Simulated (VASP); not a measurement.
# Ti3Te3Mo2 (R32) in VASP: further runs

The runs below take Ti3Te3Mo2 through single point, with PBE.

Everything below comes from runs of VASP 6.6.1. Logs are shortened: lines on timing, memory, paths and dates and some standing lists are left out, and cuts for length are marked.

### 1 The cell of the first run

It takes space group R32 (No. 155, trigonal). Conventional cell: a = 7.268 Å, b = 7.268 Å, c = 9.888 Å, α = 90.00°, β = 90.00°, γ = 120.00°. Within 3.5 Å of Ti (site symmetry 2) lie 6 Te at 2.68 to 3.28 Å and 4 Mo at 2.81 to 3.32 Å and 4 Ti at 3.20 to 3.44 Å. Te (site symmetry 2) has 6 Ti at 2.68 to 3.28 Å and 4 Mo at 2.85 to 3.01 Å and 4 Te at 3.36 to 3.57 Å within 3.6 Å. Mo (site symmetry 3) has 6 Ti at 2.81 to 3.32 Å and 6 Te at 2.85 to 3.01 Å within 3.7 Å.

The cell was generated, and may not be a known phase.

### 2 Single point, PBE

File INCAR:

```
SYSTEM = Ti3Te3Mo2
PREC = Accurate
ENCUT = 500
EDIFF = 1E-6
ISMEAR = 0
SIGMA = 0.2
LREAL = .False.
LASPH = .True.
NELM = 120
ALGO = Normal
ISIF = 2
LWAVE = .False.
LCHARG = .False.
GGA = PE
NBANDS = 51
GGA_COMPAT = .False.
```

File KPOINTS:

```
Automatic mesh
0
Gamma
  3 3 3
  0 0 0
```

File POSCAR:

```
Ti3Te3Mo2
1.0
    3.6341058812      2.0981520105      3.2960394667
   -3.6341058812      2.0981520105      3.2960394667
    0.0000000000     -4.1963040159      3.2960394700
Ti Te Mo
3 3 2
Direct
    0.2539395770      0.0000000000      0.7460604230
    0.7460604230      0.2539395770      0.0000000000
    0.0000000000      0.7460604230      0.2539395770
    0.2166352296      0.5000000000      0.7833647704
    0.7833647704      0.2166352296      0.5000000000
    0.5000000000      0.7833647704      0.2166352296
    0.7213509311      0.7213509311      0.7213509311
    0.2786490689      0.2786490689      0.2786490689
```

Potentials or basis: VASP PAW PBE potentials, release 64 (Ti_sv, Te, Mo_sv).

Started as:

```console
$ cat potpaw_PBE.64/Ti_sv/POTCAR potpaw_PBE.64/Te/POTCAR potpaw_PBE.64/Mo_sv/POTCAR > POTCAR
$ mpirun -np 1 vasp_std > vasp.out
```

OUTCAR:

```text
SYSTEM = Ti3Te3Mo2
   PREC = Accurate
   ENCUT = 500
   EDIFF = 1E-6
   ISMEAR = 0
   LREAL = .False.
   LASPH = .True.
   NELM = 120
   ISIF = 2
   GGA = PE

 ion  position               nearest neighbor table
   1  0.254  0.000  0.746-   4 2.68   4 2.68   7 2.81   8 2.81   5 3.03   6 3.03   5 3.28   6 3.28

   2  0.746  0.254  0.000-   5 2.68   5 2.68   8 2.81   7 2.81   6 3.03   4 3.03   6 3.28   4 3.28

   3  0.000  0.746  0.254-   6 2.68   6 2.68   8 2.81   7 2.81   5 3.03   4 3.03   5 3.28   4 3.28

   4  0.217  0.500  0.783-   1 2.68   1 2.68   7 2.85   8 2.85   7 3.01   8 3.01   2 3.03   3 3.03
                             2 3.28   3 3.28   5 3.36   6 3.36   5 3.57   6 3.57
   5  0.783  0.217  0.500-   2 2.68   2 2.68   8 2.85   7 2.85   7 3.01   8 3.01   1 3.03   3 3.03
                             1 3.28   3 3.28   6 3.36   4 3.36   4 3.57   6 3.57
   6  0.500  0.783  0.217-   3 2.68   3 2.68   8 2.85   7 2.85   8 3.01   7 3.01   2 3.03   1 3.03
                             2 3.28   1 3.28   5 3.36   4 3.36   5 3.57   4 3.57
   7  0.721  0.721  0.721-   1 2.81   2 2.81   3 2.81   4 2.85   5 2.85   6 2.85   5 3.01   4 3.01
                             6 3.01
   8  0.279  0.279  0.279-   3 2.81   2 2.81   1 2.81   6 2.85   5 2.85   4 2.85   5 3.01   6 3.01
                             4 3.01

  LATTYP: Found a trigonal (rhomboedric) cell.
 ALAT       =     5.3359950882
 COS(alpha) =     0.0723283034

  Lattice vectors:

 A1 = (   3.6341058812,   2.0981520105,   3.2960394667)
 A2 = (  -3.6341058812,   2.0981520105,   3.2960394667)
 A3 = (   0.0000000000,  -4.1963040159,   3.2960394700)

Analysis of symmetry for initial positions (statically):
=====================================================================
 Subroutine PRICEL returns:
 Original cell was already a primitive cell.

 Routine SETGRP: Setting up the symmetry group for a
 trigonal (rhombohedral) supercell.

 Subroutine GETGRP returns: Found  6 space group operations
 (whereof  6 operations were pure point group operations)
 out of a pool of 12 trial point group operations.

The static configuration has the point symmetry D_3 .

Analysis of symmetry for dynamics (positions and initial velocities):
=====================================================================
 Subroutine PRICEL returns:
 Original cell was already a primitive cell.

 Routine SETGRP: Setting up the symmetry group for a
 trigonal (rhombohedral) supercell.

 Subroutine GETGRP returns: Found  6 space group operations
 (whereof  6 operations were pure point group operations)
 out of a pool of 12 trial point group operations.

The dynamic configuration has the point symmetry D_3 .

 Subroutine INISYM returns: Found  6 space group operations
 (whereof  6 operations are pure point group operations),
 and found     1 'primitive' translations

----------------------------------------------------------------------------------------

                                     Primitive cell

  volume of cell :     150.7920

  direct lattice vectors                    reciprocal lattice vectors
     3.634105881  2.098152011  3.296039467     0.137585424  0.079434982  0.101131475
    -3.634105881  2.098152011  3.296039467    -0.137585424  0.079434982  0.101131475
     0.000000000 -4.196304016  3.296039470     0.000000000 -0.158869964  0.101131475

  length of vectors
     5.335995088  5.335995088  5.335995088     0.188327482  0.188327482  0.188327482

  position of ions in fractional coordinates (direct lattice)
     0.253939577  0.000000000  0.746060423
     0.746060423  0.253939577  0.000000000
     1.000000000  0.746060423  0.253939577
     0.216635230  0.500000000  0.783364770
     0.783364770  0.216635230  0.500000000
     0.500000000  0.783364770  0.216635230
     0.721350931  0.721350931  0.721350931
     0.278649069  0.278649069  0.278649069

  ion indices of the primitive-cell ions
   primitive index   ion index
                 1           1
                 2           2
                 3           3
                 4           4
                 5           5
                 6           6
                 7           7
                 8           8

----------------------------------------------------------------------------------------

 KPOINTS: Automatic mesh

Automatic generation of k-mesh.
 Grid dimensions read from file:
 generate k-points for:    3    3    3

 Generating k-lattice:

  Cartesian coordinates                     Fractional coordinates (reciprocal lattice)
     0.045861808  0.026478327  0.033710492     0.333333333 -0.000000000  0.000000000
    -0.045861808  0.026478327  0.033710492    -0.000000000  0.333333333  0.000000000
     0.000000000 -0.052956655  0.033710492     0.000000000  0.000000000  0.333333333

  Length of vectors
     0.062775827  0.062775827  0.062775827

  Shift w.r.t. Gamma in fractional coordinates (k-lattice)
     0.000000000  0.000000000  0.000000000

 Subroutine IBZKPT returns following result:
 ===========================================

 Found      6 irreducible k-points:

 Following reciprocal coordinates:
            Coordinates               Weight
  0.000000  0.000000  0.000000      1.000000
  0.333333 -0.000000 -0.000000      6.000000
  0.333333  0.333333 -0.000000      6.000000
 -0.333333  0.333333  0.000000      6.000000
  0.333333  0.333333  0.333333      2.000000
 -0.333333  0.333333  0.333333      6.000000
   k-points           NKPTS =      6   k-points in BZ     NKDIM =      6   number of bands    NBANDS=     51
   number of dos      NEDOS =    301   number of ions     NIONS =      8
   total plane-waves  NPLWV =  64000
   dimension x,y,z NGX =    40 NGY =   40 NGZ =   40
   dimension x,y,z NGXF=    80 NGYF=   80 NGZF=   80
   ions per type =               3   3   2
   NGX,Y,Z   is equivalent  to a cutoff of  12.46, 12.46, 12.46 a.u.
   NGXF,Y,Z  is equivalent  to a cutoff of  24.92, 24.92, 24.92 a.u.
 SYSTEM =  Ti3Te3Mo2
   PREC   = accura    normal or accurate (medium, high low for compatibility)
   ISTART =      0    job   : 0-new  1-cont  2-samecut
   ICHARG =      2    charge: 1-file 2-atom 10-const
   ISPIN  =      1    spin polarized calculation?
   LNONCOLLINEAR =      F non collinear calculations
   LSORBIT =      F    spin-orbit coupling
   LASPH  =      T    aspherical Exc in radial PAW
   ENCUT  =  500.0 eV  36.75 Ry    6.06 a.u.   9.73  9.73  9.73*2*pi/ulx,y,z
   NELM   =    120;   NELMIN=  2; NELMDL= -5     # of ELM steps
   EDIFF  = 0.1E-05   stopping-criterion for ELM
   LREAL  =      F    real-space projection
   EDIFFG = 0.1E-04   stopping-criterion for IOM
   NSW    =      0    number of steps for IOM
   IBRION =     -1    ionic relax: 0-MD 1-quasi-New 2-CG
   NFREE  =      0    steps in history (QN), initial steepest desc. (CG)
   ISIF   =      2    stress and relaxation
   ISYM   =      2    0-nonsym 1-usesym 2-fastsym
   POTIM  = 0.5000    time-step for ionic-motion
   TEBEG  =    0.0;   TEEND  =   0.0 temperature during run
   PSTRESS=    0.0 pullay stress
   NELECT =      82.0000    total number of electrons
   NUPDOWN=      -1.0000    fix difference up-down
   EMIN   =  10.00;   EMAX   =-10.00  energy-range for DOS
   EFERMI =   0.00;   METHOD = LEGACY
   ISMEAR =     0;   SIGMA  =   0.20  broadening in eV -4-tet -1-fermi 0-gaus
   EFERMI_NEDOS =   21; number of points for ismear=-14 and -15
   IALGO  =     38    algorithm
   IMIX   =      4    mixing-type and parameters
     AMIX     =   0.40;   BMIX     =  1.00
     AMIX_MAG =   1.60;   BMIX_MAG =  1.00
  volume/ion in A,a.u.               =      18.85       127.20
  Fermi-wavevector in a.u.,A,eV,Ry     =   1.336247  2.525141 24.293962  1.785556
  Thomas-Fermi vector in A             =   2.464888
   LORBIT       =      0    0 simple, 1 ext, 2 COOP (PROOUT), +10 PAW based schemes
   GGA     = PE    functional components
   LHFCALC =     F    Hartree Fock is set to
   AEXX    =    0.0000 exact exchange contribution
   IVDW    =     0    specifies the selected vdW correction
   LEPSILON=     F    determine dielectric tensor
   LRPA    =     F    only Hartree local field effects (RPA)
 non-spin polarized calculation
 Gauss-broadening in eV      SIGMA  =   0.20
  energy-cutoff  :      500.00
  volume of cell :      150.79
 maximum number of plane-waves:      3847
   NGX = 19   NGY = 19   NGZ = 19

 number of electron      81.9999998 magnetization

 Free energy of the ion-electron system (eV)
  ---------------------------------------------------
  ext. energy  EPLUGINS =         0.00000000
  ---------------------------------------------------
  free energy    TOTEN  =       -54.85028514 eV

  energy without entropy =      -54.70073179  energy(sigma->0) =      -54.77550847

 E-fermi :  10.9098     XC(G=0): -11.7136

 val. band max:       10.8842175172   @ k =   0.3333   0.3333  -0.0000
 cond. band min:      11.0301468707   @ k =  -0.3333   0.3333   0.0000
 fundamental gap:      0.1459293536
 Fermi energy:        10.9097933812

 k-point     1 :       0.0000    0.0000    0.0000
  band No.  band energies     occupation
      1     -49.7822      2.00000
      2     -49.7812      2.00000
      3     -46.0574      2.00000
      4     -46.0446      2.00000
      5     -46.0446      2.00000
      6     -24.0452      2.00000
[... 43 lines left out ...]
     50      12.5990      0.00000
     51      12.7508      0.00000

 k-point     2 :       0.3333   -0.0000   -0.0000
  band No.  band energies     occupation
      1     -49.7820      2.00000
      2     -49.7814      2.00000
      3     -46.0568      2.00000
      4     -46.0463      2.00000
      5     -46.0437      2.00000
      6     -24.0442      2.00000
[... 43 lines left out ...]
     50      12.7974      0.00000
     51      12.8845      0.00000

 k-point     3 :       0.3333    0.3333   -0.0000
  band No.  band energies     occupation
      1     -49.7819      2.00000
      2     -49.7814      2.00000
      3     -46.0557      2.00000
      4     -46.0475      2.00000
      5     -46.0438      2.00000
      6     -24.0438      2.00000
[... 43 lines left out ...]
     50      12.7583      0.00000
     51      12.8689      0.00000

 k-point     4 :      -0.3333    0.3333    0.0000
  band No.  band energies     occupation
      1     -49.7817      2.00000
      2     -49.7816      2.00000
      3     -46.0561      2.00000
      4     -46.0465      2.00000
      5     -46.0444      2.00000
      6     -24.0446      2.00000
[... 43 lines left out ...]
     50      12.6502      0.00000
     51      12.6773      0.00000

 k-point     5 :       0.3333    0.3333    0.3333
  band No.  band energies     occupation
      1     -49.7819      2.00000
      2     -49.7813      2.00000
      3     -46.0540      2.00000
      4     -46.0485      2.00000
      5     -46.0448      2.00000
      6     -24.0465      2.00000
[... 43 lines left out ...]
     50      12.8939      0.00000
     51      13.0458      0.00000

 k-point     6 :      -0.3333    0.3333    0.3333
  band No.  band energies     occupation
      1     -49.7817      2.00000
      2     -49.7815      2.00000
      3     -46.0548      2.00000
      4     -46.0469      2.00000
      5     -46.0455      2.00000
      6     -24.0478      2.00000
[... 43 lines left out ...]
     50      12.7010      0.00000
     51      12.7745      0.00000

------------------------ aborting loop because EDIFF is reached ----------------------------------------

  FORCE on cell =-STRESS in cart. coord.  units (eV):
  Direction    XX          YY          ZZ          XY          YZ          ZX
  --------------------------------------------------------------------------------------
  -------------------------------------------------------------------------------------
  Total        0.1730954      0.1730954      0.3269097      0.0000000      0.0000000      0.0000000
  in kB        1.8391531      1.8391531      3.4734428      0.0000000      0.0000000      0.0000000
  external PRESSURE =       2.3839163 kB  Pullay stress =       0.0000000 kB

 VOLUME and BASIS-vectors are now :
 -----------------------------------------------------------------------------
  energy-cutoff  :      500.00
  volume of cell :      150.79
      direct lattice vectors                 reciprocal lattice vectors
     3.634105881  2.098152011  3.296039467     0.137585424  0.079434982  0.101131475
    -3.634105881  2.098152011  3.296039467    -0.137585424  0.079434982  0.101131475
     0.000000000 -4.196304016  3.296039470     0.000000000 -0.158869964  0.101131475

 POSITION                                       TOTAL-FORCE (eV/Angst)
 -----------------------------------------------------------------------------------
      0.92284     -2.59789      3.29604        -0.000004     -0.000006      0.000000
      1.78842      2.09815      3.29604         0.000007      0.000000     -0.000000
     -2.71126      0.49974      3.29604        -0.000004      0.000006     -0.000000
     -1.02978     -1.78363      4.94406         0.003380      0.005854     -0.000000
      2.05956      0.00000      4.94406        -0.006760     -0.000000     -0.000000
     -1.02978      1.78363      4.94406         0.003380     -0.005854      0.000000
      0.00000      0.00000      7.13280         0.000000      0.000000      0.044835
      0.00000      0.00000      2.75531         0.000000     -0.000000     -0.044835
 -----------------------------------------------------------------------------------
    total drift:                                0.000000     -0.000000     -0.000000

  FREE ENERGIE OF THE ION-ELECTRON SYSTEM (eV)
  ---------------------------------------------------
  free  energy   TOTEN  =       -54.8502851447 eV

  energy  without entropy=      -54.7007317904  energy(sigma->0) =      -54.77550847
```

Run time: 86 s. Hardware: 1 thread of Intel Xeon (Emerald Rapids), shared host; peak memory 0.25 GiB.

What came out:

```
Free energy            : -54.8503 eV
Pressure               : 0.2 GPa
Largest force          : 0.045 eV/Å
Band gap on the k mesh : zero (bands 41 and 42 overlap by 0.07 eV)
```

Forces in eV/Å, atoms in the order of the input:
```
Ti   0.000  0.000  0.000
Ti   0.000  0.000  0.000
Ti   0.000  0.000  0.000
Te   0.003  0.006  0.000
Te  -0.007  0.000  0.000
Te   0.003 -0.006  0.000
Mo   0.000  0.000  0.045
Mo   0.000  0.000 -0.045
```

Stress tensor (GPa, compression positive):
```
0.18 0.00 0.00
0.00 0.18 0.00
0.00 0.00 0.35
```

Levels at points of the mesh, in eV from the Fermi level:
| k point | band 39 | band 40 | band 41 | band 42 | band 43 | band 44 |
| --- | --- | --- | --- | --- | --- | --- |
| (0.00, 0.00, 0.00) | -0.69 | -0.53 | -0.10 | -0.10 | 0.51 | 0.51 |

Caveat: the k points lie up to 0.39 Å⁻¹ apart; spin-orbit coupling is left out, which moves the levels of the heavy elements.

[end of part 1 of 2]

The gap in the log of VASP goes by the Fermi energy; the results here count the filled bands.